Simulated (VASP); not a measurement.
# Tl (I4/mmm) in VASP: single point with PBE+D3(BJ)

Aim: the single point of Tl with PBE+D3(BJ).

Everything below comes from runs of VASP 6.6.1. Logs are shortened: lines on timing, memory, paths and dates and some standing lists are left out, and cuts for length are marked.

## 1. The cell of the first run

The typed cell holds 1 atom: a = 3.458 Å, b = 3.458 Å, c = 3.458 Å, α = 120.00°, β = 120.00°, γ = 90.01°.

This isn't the form of Tl at room conditions, which is hcp.

## 2. Single point, PBE+D3(BJ)

INCAR reads:

```
PREC = Accurate
ENCUT = 520
EDIFF = 1E-7
ISMEAR = 0
SIGMA = 0.15
LREAL = False
LASPH = True
NELM = 60
ALGO = Fast
ISIF = 2
LWAVE = False
LCHARG = True
GGA = PE
IVDW = 12
LELF = True
LVHAR = True
NBANDS = 12
```

KPOINTS reads:

```
regular mesh
0
Gamma
  20 20 20
```

POSCAR reads:

```
Tl
1.0
   -1.7293214654      1.7293214654      2.4452605520
    1.7293214654     -1.7293214654      2.4452605520
    1.7293214654      1.7293214654     -2.4452605520
Tl
1
Direct
    0.0000000000      0.0000000000      0.0000000000
```

Potentials or basis: VASP PAW PBE potentials, release 64 (Tl_d).

Run with:

```sh
> cat potpaw_PBE.64/Tl_d/POTCAR > POTCAR
> mpirun -np 1 vasp_std > vasp.out
```

OUTCAR:

```text
PREC = Accurate
   ENCUT = 520
   EDIFF = 1E-7
   ISMEAR = 0
   LREAL = False
   LASPH = True
   NELM = 60
   ISIF = 2
   GGA = PE
   IVDW = 12
 IVDW          = 12

 ion  position               nearest neighbor table
   1  0.000  0.000  0.000-

  LATTYP: Found a body centered tetragonal cell.
 ALAT       =     3.4586429308
 C/A-ratio  =     1.4140000000

  Lattice vectors:

 A1 = (  -1.7293214654,   1.7293214654,   2.4452605520)
 A2 = (   1.7293214654,  -1.7293214654,   2.4452605520)
 A3 = (   1.7293214654,   1.7293214654,  -2.4452605520)

Analysis of symmetry for initial positions (statically):
=====================================================================
 Subroutine PRICEL returns:
 Original cell was already a primitive cell.

 Routine SETGRP: Setting up the symmetry group for a
 body centered tetragonal supercell.

 Subroutine GETGRP returns: Found 16 space group operations
 (whereof 16 operations were pure point group operations)
 out of a pool of 16 trial point group operations.

The static configuration has the point symmetry D_4h.

Analysis of symmetry for dynamics (positions and initial velocities):
=====================================================================
 Subroutine PRICEL returns:
 Original cell was already a primitive cell.

 Routine SETGRP: Setting up the symmetry group for a
 body centered tetragonal supercell.

 Subroutine GETGRP returns: Found 16 space group operations
 (whereof 16 operations were pure point group operations)
 out of a pool of 16 trial point group operations.

The dynamic configuration has the point symmetry D_4h.

 Subroutine INISYM returns: Found 16 space group operations
 (whereof 16 operations are pure point group operations),
 and found     1 'primitive' translations

----------------------------------------------------------------------------------------

                                     Primitive cell

  volume of cell :      29.2507

  direct lattice vectors                    reciprocal lattice vectors
    -1.729321465  1.729321465  2.445260552     0.000000000  0.289130743  0.204477187
     1.729321465 -1.729321465  2.445260552     0.289130743  0.000000000  0.204477187
     1.729321465  1.729321465 -2.445260552     0.289130743  0.289130743  0.000000000

  length of vectors
     3.458381793  3.458381793  3.458381793     0.354129223  0.354129223  0.408892618

  position of ions in fractional coordinates (direct lattice)
     0.000000000  0.000000000  0.000000000

  ion indices of the primitive-cell ions
   primitive index   ion index
                 1           1

----------------------------------------------------------------------------------------

 KPOINTS: regular mesh

Automatic generation of k-mesh.
 Grid dimensions read from file:
 generate k-points for:   20   20   20

 Generating k-lattice:

  Cartesian coordinates                     Fractional coordinates (reciprocal lattice)
     0.000000000  0.014456537  0.010223859     0.050000000  0.000000000 -0.000000000
     0.014456537  0.000000000  0.010223859     0.000000000  0.050000000 -0.000000000
     0.014456537  0.014456537  0.000000000     0.000000000  0.000000000  0.050000000

  Length of vectors
     0.017706461  0.017706461  0.020444631

  Shift w.r.t. Gamma in fractional coordinates (k-lattice)
     0.000000000  0.000000000  0.000000000

 Subroutine IBZKPT returns following result:
 ===========================================

 Found    641 irreducible k-points:

 Following reciprocal coordinates:
            Coordinates               Weight
  0.000000  0.000000  0.000000      1.000000
  0.050000  0.000000  0.000000      8.000000
  0.100000  0.000000 -0.000000      8.000000
  0.150000  0.000000 -0.000000      8.000000
  0.200000  0.000000 -0.000000      8.000000
  0.250000  0.000000 -0.000000      8.000000
[... 16 lines left out ...]
 -0.400000  0.050000  0.000000     16.000000
 -0.350000  0.050000  0.000000     16.000000
 [... further k-points ...]
   k-points           NKPTS =    641   k-points in BZ     NKDIM =    641   number of bands    NBANDS=     12
   number of dos      NEDOS =    301   number of ions     NIONS =      1
   total plane-waves  NPLWV =  21952
   dimension x,y,z NGX =    28 NGY =   28 NGZ =   28
   dimension x,y,z NGXF=    56 NGYF=   56 NGZF=   56
   ions per type =               1
   NGX,Y,Z   is equivalent  to a cutoff of  13.46, 13.46, 13.46 a.u.
   NGXF,Y,Z  is equivalent  to a cutoff of  26.92, 26.92, 26.92 a.u.
 SYSTEM =  unknown system
   PREC   = accura    normal or accurate (medium, high low for compatibility)
   ISTART =      0    job   : 0-new  1-cont  2-samecut
   ICHARG =      2    charge: 1-file 2-atom 10-const
   ISPIN  =      1    spin polarized calculation?
   LNONCOLLINEAR =      F non collinear calculations
   LSORBIT =      F    spin-orbit coupling
   LASPH  =      T    aspherical Exc in radial PAW
   ENCUT  =  520.0 eV  38.22 Ry    6.18 a.u.   6.43  6.43  6.43*2*pi/ulx,y,z
   NELM   =     60;   NELMIN=  2; NELMDL= -5     # of ELM steps
   EDIFF  = 0.1E-06   stopping-criterion for ELM
   LREAL  =      F    real-space projection
   EDIFFG = 0.1E-05   stopping-criterion for IOM
   NSW    =      0    number of steps for IOM
   IBRION =     -1    ionic relax: 0-MD 1-quasi-New 2-CG
   NFREE  =      0    steps in history (QN), initial steepest desc. (CG)
   ISIF   =      2    stress and relaxation
   ISYM   =      2    0-nonsym 1-usesym 2-fastsym
   POTIM  = 0.5000    time-step for ionic-motion
   TEBEG  =    0.0;   TEEND  =   0.0 temperature during run
   PSTRESS=    0.0 pullay stress
   NELECT =      13.0000    total number of electrons
   NUPDOWN=      -1.0000    fix difference up-down
   EMIN   =  10.00;   EMAX   =-10.00  energy-range for DOS
   EFERMI =   0.00;   METHOD = LEGACY
   ISMEAR =     0;   SIGMA  =   0.15  broadening in eV -4-tet -1-fermi 0-gaus
   EFERMI_NEDOS =   21; number of points for ismear=-14 and -15
   IALGO  =     68    algorithm
   IMIX   =      4    mixing-type and parameters
     AMIX     =   0.40;   BMIX     =  1.00
     AMIX_MAG =   1.60;   BMIX_MAG =  1.00
  volume/ion in A,a.u.               =      29.25       197.39
  Fermi-wavevector in a.u.,A,eV,Ry     =   1.249330  2.360891 21.236311  1.560825
  Thomas-Fermi vector in A             =   2.383375
   LORBIT       =      0    0 simple, 1 ext, 2 COOP (PROOUT), +10 PAW based schemes
   GGA     = PE    functional components
   LHFCALC =     F    Hartree Fock is set to
   AEXX    =    0.0000 exact exchange contribution
   IVDW    =    12    specifies the selected vdW correction
   LEPSILON=     F    determine dielectric tensor
   LRPA    =     F    only Hartree local field effects (RPA)
 non-spin polarized calculation
 RMM-DIIS sequential band-by-band and
 Gauss-broadening in eV      SIGMA  =   0.15
  energy-cutoff  :      520.00
  volume of cell :       29.25
 maximum number of plane-waves:       817
 NGX is ok and might be reduce to    28

 number of electron      12.9999999 magnetization

 Free energy of the ion-electron system (eV)
  ---------------------------------------------------
  ext. energy  EPLUGINS =         0.00000000
  ---------------------------------------------------
  free energy    TOTEN  =        -2.19925948 eV

  energy without entropy =       -2.19306626  energy(sigma->0) =       -2.19616287

 E-fermi :   6.2853     XC(G=0): -10.0789

 val. band max:        6.2681318737   @ k =  -0.2500   0.4000   0.1000
 cond. band min:       6.2938785821   @ k =   0.4500   0.2500   0.1000
 fundamental gap:      0.0257467085
 Fermi energy:         6.2853372727

 k-point     1 :       0.0000    0.0000    0.0000
  band No.  band energies     occupation
      1      -5.2431      2.00000
      2      -5.2431      2.00000
      3      -5.2428      2.00000
      4      -4.9826      2.00000
      5      -4.9823      2.00000
      6      -3.5529      2.00000
      7      16.4316      0.00000
      8      16.4320      0.00000
      9      16.4320      0.00000
     10      17.2597      0.00000
     11      20.4127      0.00000
     12      21.2284      0.00000

 k-point     2 :       0.0500    0.0000    0.0000
  band No.  band energies     occupation
      1      -5.2448      2.00000
      2      -5.2366      2.00000
      3      -5.2364      2.00000
      4      -4.9838      2.00000
      5      -4.9835      2.00000
      6      -3.5006      2.00000
      7      15.7290      0.00000
      8      16.3716      0.00000
      9      16.3717      0.00000
     10      17.2125      0.00000
     11      20.6525      0.00000
     12      21.3298      0.00000

 k-point     3 :       0.1000    0.0000   -0.0000
  band No.  band energies     occupation
      1      -5.2513      2.00000
      2      -5.2190      2.00000
      3      -5.2188      2.00000
      4      -4.9853      2.00000
      5      -4.9851      2.00000
      6      -3.3415      2.00000
      7      14.2500      0.00000
      8      16.2033      0.00000
      9      16.2034      0.00000
     10      17.1759      0.00000
     11      20.8307      0.00000
     12      21.6082      0.00000
[... 286 lines left out ...]
 k-point    23 :      -0.4000    0.0500    0.0000
  band No.  band energies     occupation
      1      -5.3914      2.00000
      2      -5.2201      2.00000
      3      -5.2022      2.00000
      4      -4.8309      2.00000
      5      -4.7802      2.00000
      6      -0.3389      2.00000
      7       5.5321      2.00000
      8      14.1908      0.00000
      9      14.4445      0.00000
     10      16.6406      0.00000
     11      19.1599      0.00000
     12      20.1207      0.00000

 k-point    24 :      -0.3500    0.0500    0.0000
  band No.  band energies     occupation
      1      -5.3656      2.00000
      2      -5.2051      2.00000
      3      -5.1877      2.00000
      4      -4.8815      2.00000
      5      -4.8199      2.00000
      6      -1.0864      2.00000
      7       6.8685      0.00000
      8      14.3105      0.00000
      9      14.7727      0.00000
     10      16.8361      0.00000
     11      19.2052      0.00000
     12      20.3197      0.00000

 [... further k-points ...]

------------------------ aborting loop because EDIFF is reached ----------------------------------------

 Edisp (eV)   -0.33485

 E8    (eV) :    -0.1751

  FORCE on cell =-STRESS in cart. coord.  units (eV):
  Direction    XX          YY          ZZ          XY          YZ          ZX
  --------------------------------------------------------------------------------------
  -------------------------------------------------------------------------------------
  Total       0.00234     0.00234     0.00252     0.00000    -0.00000     0.00000
  in kB       0.12794     0.12794     0.13788     0.00000    -0.00000     0.00000
  external pressure =        0.13 kB  Pullay stress =        0.00 kB

 VOLUME and BASIS-vectors are now :
 -----------------------------------------------------------------------------
  energy-cutoff  :      520.00
  volume of cell :       29.25
      direct lattice vectors                 reciprocal lattice vectors
    -1.729321465  1.729321465  2.445260552     0.000000000  0.289130743  0.204477187
     1.729321465 -1.729321465  2.445260552     0.289130743  0.000000000  0.204477187
     1.729321465  1.729321465 -2.445260552     0.289130743  0.289130743  0.000000000

 POSITION                                       TOTAL-FORCE (eV/Angst)
 -----------------------------------------------------------------------------------
      0.00000      0.00000      0.00000         0.000000      0.000000      0.000000
 -----------------------------------------------------------------------------------
    total drift:                               -0.000000     -0.000000     -0.000000

  FREE ENERGIE OF THE ION-ELECTRON SYSTEM (eV)
  ---------------------------------------------------
  free  energy   TOTEN  =        -2.5341046000 eV

  energy  without entropy=       -2.5279113849  energy(sigma->0) =       -2.53100799
```

It took 93 s on 1 thread of Intel Xeon 6975P-C (Granite Rapids), shared host; peak memory 0.34 GiB.

What came out:

* Free energy: -2.5341 eV
* Pressure: 0.0 GPa
* Band gap on the k mesh: zero (an odd number of electrons rules out a gap without spin polarisation)
* Dispersion energy per atom: -0.335 eV

Caveat: spin-orbit coupling is left out, which moves the levels of the heavy elements.

The gap in the log of VASP goes by the Fermi energy; the results here count the filled bands.